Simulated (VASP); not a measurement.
Here is a VASP 6.6.1 calculation.

The input INCAR:

```
PREC = Accurate
ENCUT = 520
EDIFF = 1E-6
ISMEAR = -1
SIGMA = 0.01
LREAL = False
LASPH = True
NELM = 120
ALGO = Normal
ISIF = 2
LWAVE = False
LCHARG = True
GGA = PE
LELF = True
LVHAR = True
NBANDS = 99
GGA_COMPAT = False
```

Contents of KPOINTS:

```
regular mesh
0
Gamma
  1 1 1
```

POSCAR

```
Hf7SiO15
1.0
    0.0000000000      5.0697034800      5.1017273300
    5.2943205200      0.0000000000      5.1017273300
    5.2943205200      5.0697034800      0.0000000000
Hf Si O
7 1 15
Direct
    0.2521412444      0.0076494584      0.0245135774
    0.2596069229      0.4796930726      1.0011458638
    0.7888678967      0.9683438471      0.4915406753
    0.2199384855      0.0314058664      0.5028881730
    0.7272128000      0.5153507622     -0.0052476517
    0.2483347187      0.4956568081      0.4640939899
    0.7648273167      1.0231142663      0.9480531277
    0.6395137140      0.5394184797      0.5408800296
    0.0297048450      0.3342638710      0.0621075397
    0.5286547874      0.8051903997      0.5598125907
    0.3978960195      0.4522950955      0.6750724221
    0.9034170850      0.9737932595      0.1638350323
    0.1539311391      0.3653864443      0.3425707502
    0.6218078742      0.8702757774      0.8757246979
    0.3497810658      0.6550777715      0.1036869555
    0.8583047814      0.1375787978      0.6008999707
    0.1490929527      0.8557195899      0.3950232901
    0.6410492902      0.3844442520      0.8593802436
    0.4212907562      0.0854204619      0.1378862119
    0.9182045159      0.5960753419      0.6585759393
    0.2065993100      0.1459211006      0.7244722661
    0.0653818537      0.7824672420      0.8603442696
    0.5838087293      0.2831107409      0.3368148209
```

Potentials or basis: VASP PAW PBE potentials, release 64 (Hf_pv, Si, O).

Run with:

```bash
$ cat potpaw_PBE.64/Hf_pv/POTCAR potpaw_PBE.64/Si/POTCAR potpaw_PBE.64/O/POTCAR > POTCAR
$ mpirun -np 1 vasp_gam > vasp.out
```

Task: Predict the largest force.

Result: 0.164 eV/Å.

Task: What does it give for the pressure?

Result: -3.0 GPa.

Stress tensor (GPa, compression positive):
```
-1.97 -0.35  0.66
-0.35 -5.35  0.77
 0.66  0.77 -1.72
```

Caveat: the k points lie up to 1.06 Å⁻¹ apart.

The PBE single point behind this (23 atoms in its input) needed 54 s of wall time on one MPI rank of Intel Xeon 6975P-C (Granite Rapids). The host was shared with other jobs.
